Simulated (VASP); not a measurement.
# AgBr (R-3m) in VASP: relaxation of the atoms with PBEsol

Aim: the relaxation of the atoms of AgBr with PBEsol.

Program: VASP 6.6.1. These are calculated values, not measurements. Logs are shortened: lines on timing, memory, paths and dates and some standing lists are left out, and cuts for length are marked.

### 1 The cell of the first run

Symmetry: R-3m, No. 166, trigonal system. Conventional cell: a = 4.003 Å, b = 4.003 Å, c = 9.879 Å, α = 90.00°, β = 90.00°, γ = 120.00°. Within 3.7 Å of Ag (site symmetry -3m) lie 6 Br at 2.84 Å. Br (site symmetry -3m) has 6 Ag at 2.84 Å within 3.7 Å.

### 2 Relaxation of the atoms, PBEsol, non-collinear spin, zero start, spin-orbit coupling (equal xy, yz and zx engineering shears of +0.5 %)

INCAR reads:

```
PREC = Accurate
ENCUT = 450
EDIFF = 1E-7
ISMEAR = -1
SIGMA = 0.01
LREAL = False
LASPH = True
NELM = 200
ALGO = Normal
ISIF = 2
LWAVE = False
LCHARG = False
MAGMOM = 0 0 0 0 0 0
LORBIT = 11
LSORBIT = True
GGA_COMPAT = False
LORBMOM = True
LMAXMIX = 4
GGA = PS
IBRION = 2
NSW = 50
EDIFFG = -0.002
NELMIN = 4
```

KPOINTS reads:

```
Automatic mesh
0
Gamma
  6 6 6
```

POSCAR reads:

```
AgBr
1.0
    0.0141884475      2.8447837242      2.8447837242
    2.8447837242      0.0141884475      2.8447837242
    2.8447837242      2.8447837242      0.0141884475
Ag Br
1 1
Direct
    0.0000000000      0.0000000000      0.0000000000
    0.5000000000      0.5000000000      0.5000000000
```

Potentials or basis: VASP PAW PBE potentials, release 64 (Ag, Br).

The run is started by

```
$ cat potpaw_PBE.64/Ag/POTCAR potpaw_PBE.64/Br/POTCAR > POTCAR
$ mpirun -np 1 vasp_ncl > vasp.out
```

OUTCAR:

```text
PREC = Accurate
   ENCUT = 450
   EDIFF = 1E-7
   ISMEAR = -1
   LREAL = False
   LASPH = True
   NELM = 200
   ISIF = 2
   LORBIT = 11
   LSORBIT = True
   GGA = PS
   IBRION = 2
   NSW = 50
   EDIFFG = -0.002
   NELMIN = 4

 ion  position               nearest neighbor table
   1  0.000  0.000  0.000-   2 2.84   2 2.84   2 2.84   2 2.84   2 2.84   2 2.84
   2  0.500  0.500  0.500-   1 2.84   1 2.84   1 2.84   1 2.84   1 2.84   1 2.84

  LATTYP: Found a trigonal (rhomboedric) cell.
 ALAT       =     4.0231567440
 COS(alpha) =     0.5049812503

  Lattice vectors:

 A1 = (   0.0141884475,   2.8447837242,   2.8447837242)
 A2 = (   2.8447837242,   0.0141884475,   2.8447837242)
 A3 = (   2.8447837242,   2.8447837242,   0.0141884475)

Analysis of symmetry for initial positions (statically):
=====================================================================
 Subroutine PRICEL returns:
 Original cell was already a primitive cell.

 Routine SETGRP: Setting up the symmetry group for a
 trigonal (rhombohedral) supercell.

 Subroutine GETGRP returns: Found 12 space group operations
 (whereof 12 operations were pure point group operations)
 out of a pool of 12 trial point group operations.

The static configuration has the point symmetry D_3d.

Analysis of symmetry for dynamics (positions and initial velocities):
=====================================================================
 Subroutine PRICEL returns:
 Original cell was already a primitive cell.

 Routine SETGRP: Setting up the symmetry group for a
 trigonal (rhombohedral) supercell.

 Subroutine GETGRP returns: Found 12 space group operations
 (whereof 12 operations were pure point group operations)
 out of a pool of 12 trial point group operations.

The dynamic configuration has the point symmetry D_3d.

Analysis of structural, dynamic, and magnetic symmetry:
=====================================================================
 Subroutine PRICEL returns:
 Original cell was already a primitive cell.

 Routine SETGRP: Setting up the symmetry group for a
 trigonal (rhombohedral) supercell.

 Subroutine GETGRP returns: Found 12 space group operations
 (whereof 12 operations were pure point group operations)
 out of a pool of 12 trial point group operations.

The overall configuration has the point symmetry D_3d.

 Subroutine INISYM returns: Found 12 space group operations
[... 874 lines left out ...]
      0.00000      0.00000      0.00000        -0.000000     -0.000000      0.000000
      2.85188      2.85188      2.85188         0.000000      0.000000     -0.000000
 -----------------------------------------------------------------------------------
    total drift:                               -0.000000      0.000000      0.000000

  FREE ENERGIE OF THE ION-ELECTRON SYSTEM (eV)
  ---------------------------------------------------
  free  energy   TOTEN  =        -5.7449973839 eV

  energy  without entropy=       -5.7449973839  energy(sigma->0) =       -5.74499738

 reached required accuracy - stopping structural energy minimisation

 orbital moment (x)

 # of ion     p       d       tot
 ----------------------------------------
  1         0.000  -0.000  -0.000
  2        -0.000   0.000  -0.000
 ----------------------------------------
           -0.000  -0.000  -0.000

 orbital moment (y)

 # of ion     p       d       tot
 ----------------------------------------
  1         0.000   0.000   0.000
  2         0.000  -0.000  -0.000
 ----------------------------------------
            0.000   0.000   0.000

 orbital moment (z)

 # of ion     p       d       tot
 ----------------------------------------
  1         0.000  -0.000  -0.000
  2         0.000   0.000   0.000
 ----------------------------------------
            0.000  -0.000  -0.000

 Spin-Orbit-Coupling matrix elements

 Ion:    1  E_soc:     -0.0405948
 l=   1
     0.0000000    -0.0011842    -0.0011842
    -0.0011842     0.0000000    -0.0011842
    -0.0011842    -0.0011842     0.0000000
 l=   2
     0.0000000    -0.0011264     0.0000000    -0.0011264    -0.0044552
    -0.0011264     0.0000000    -0.0033414    -0.0011264    -0.0011138
     0.0000000    -0.0033414     0.0000000    -0.0033414     0.0000000
    -0.0011264    -0.0011264    -0.0033414     0.0000000    -0.0011138
    -0.0044552    -0.0011138     0.0000000    -0.0011138     0.0000000
 l=   3
     0.0000000     0.0000000     0.0000000     0.0000000     0.0000000     0.0000000     0.0000000
     0.0000000     0.0000000     0.0000000     0.0000000     0.0000000     0.0000000     0.0000000
     0.0000000     0.0000000     0.0000000     0.0000000     0.0000000     0.0000000     0.0000000
     0.0000000     0.0000000     0.0000000     0.0000000     0.0000000     0.0000000     0.0000000
     0.0000000     0.0000000     0.0000000     0.0000000     0.0000000     0.0000000     0.0000000
     0.0000000     0.0000000     0.0000000     0.0000000     0.0000000     0.0000000     0.0000000
     0.0000000     0.0000000     0.0000000     0.0000000     0.0000000     0.0000000     0.0000000

 Ion:    2  E_soc:     -0.0572843
 l=   1
     0.0000000    -0.0095326    -0.0095326
    -0.0095326     0.0000000    -0.0095326
    -0.0095326    -0.0095326     0.0000000
 l=   2
     0.0000000     0.0000004     0.0000000     0.0000004    -0.0000151
     0.0000004     0.0000000    -0.0000114     0.0000004    -0.0000038
     0.0000000    -0.0000114     0.0000000    -0.0000114     0.0000000
     0.0000004     0.0000004    -0.0000114     0.0000000    -0.0000038
    -0.0000151    -0.0000038     0.0000000    -0.0000038     0.0000000
 l=   3
     0.0000000     0.0000000     0.0000000     0.0000000     0.0000000     0.0000000     0.0000000
     0.0000000     0.0000000     0.0000000     0.0000000     0.0000000     0.0000000     0.0000000
     0.0000000     0.0000000     0.0000000     0.0000000     0.0000000     0.0000000     0.0000000
     0.0000000     0.0000000     0.0000000     0.0000000     0.0000000     0.0000000     0.0000000
     0.0000000     0.0000000     0.0000000     0.0000000     0.0000000     0.0000000     0.0000000
     0.0000000     0.0000000     0.0000000     0.0000000     0.0000000     0.0000000     0.0000000
     0.0000000     0.0000000     0.0000000     0.0000000     0.0000000     0.0000000     0.0000000

 total charge

# of ion       s       p       d       tot
------------------------------------------
    1        0.240   0.169   9.338   9.747
    2        1.610   3.172   0.032   4.813
--------------------------------------------------
tot          1.849   3.341   9.369  14.559

 magnetization (x)

# of ion       s       p       d       tot
------------------------------------------
    1       -0.000   0.000   0.000   0.000
    2        0.000   0.000   0.000   0.000
--------------------------------------------------
tot         -0.000   0.000   0.000   0.000

 magnetization (y)

# of ion       s       p       d       tot
------------------------------------------
    1        0.000  -0.000  -0.000  -0.000
    2        0.000   0.000   0.000   0.000
--------------------------------------------------
tot          0.000  -0.000  -0.000  -0.000

 magnetization (z)

# of ion       s       p       d       tot
------------------------------------------
    1        0.000   0.000  -0.000   0.000
    2        0.000   0.000   0.000   0.000
--------------------------------------------------
tot          0.000   0.000  -0.000   0.000
```

It took 32 s on 1 thread of Intel Xeon 6975P-C (Granite Rapids), shared host; peak memory 0.27 GiB.

What came out:

* Free energy: -5.7450 eV
* Pressure after relaxing: 0.0 GPa
* Net moment: 0.00 μB per cell
* Valence electrons inside the program's atomic spheres: Ag 9.75; Br 4.81

Final structure:
```cif
data_structure
_symmetry_space_group_name_H-M 'P 1'
_symmetry_Int_Tables_number 1
_cell_length_a 4.0232
_cell_length_b 4.0232
_cell_length_c 4.0232
_cell_angle_alpha 59.670
_cell_angle_beta 59.670
_cell_angle_gamma 59.670
_cell_volume 45.70
loop_
_atom_site_label
_atom_site_type_symbol
_atom_site_fract_x
_atom_site_fract_y
_atom_site_fract_z
_atom_site_occupancy
Ag1 Ag 0.00000 0.00000 0.00000 1
Br1 Br 0.50000 0.50000 0.50000 1
```

Moments on the atoms (μB; x, y, z):
```
Ag  0.00 0.00 0.00
Br  0.00 0.00 0.00
```

Caveat: the cell differs from its parent crystal (equal xy, yz and zx engineering shears of +0.5 %); the PAW data sets were made with another functional, which shifts forces and pressure a little.
